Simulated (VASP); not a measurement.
KCl2, 3 atoms in the cell. It takes space group R-3m (No. 166, trigonal). Conventional cell: a = 5.263 Å, b = 5.263 Å, c = 13.778 Å, α = 90.00°, β = 90.00°, γ = 120.00°. K (site symmetry -3m) has 8 Cl at 3.08 to 4.08 Å within 4.1 Å. Cl (site symmetry 3m) has 4 K at 3.08 to 4.08 Å and 3 Cl at 3.20 Å within 4.1 Å. The cell was generated, and may not be a known phase.

| Quantity | Value |
| --- | --- |
| Program | VASP 6.6.1 |
| Task | relaxation of cell and atoms |
| Functional | PBE |
| Potentials or basis | VASP PAW PBE potentials, release 64 (K_sv, Cl) |
| Cutoff | 600 eV |
| k mesh | 6 × 6 × 6 |
| Occupations | gaussian, width 0.1 eV |
| Spin | no spin polarisation |
| Dipole correction | no |
| Further INCAR settings | ALGO = Normal; EDIFF = 1e-06; IBRION = 2; EDIFFG = -0.04; NSW = 90; ISIF = 3 |

Potentials or basis: VASP PAW PBE potentials, release 64 (K_sv, Cl).

The run is started by

```bash
$ cat potpaw_PBE.64/K_sv/POTCAR potpaw_PBE.64/Cl/POTCAR > POTCAR
$ mpirun -np 1 vasp_std > vasp.out
```

Hardware: 1 thread of Intel(R) Xeon(R) 6975P-C (Granite Rapids), on a shared host.

Question: Estimate the wall time of this run.

Answer: Run time: 7.5 min on 1 thread of Intel(R) Xeon(R) 6975P-C (Granite Rapids) (shared host), peak memory 0.38 GiB. Counts: scf iterations 139, k points 32, ion steps 16.
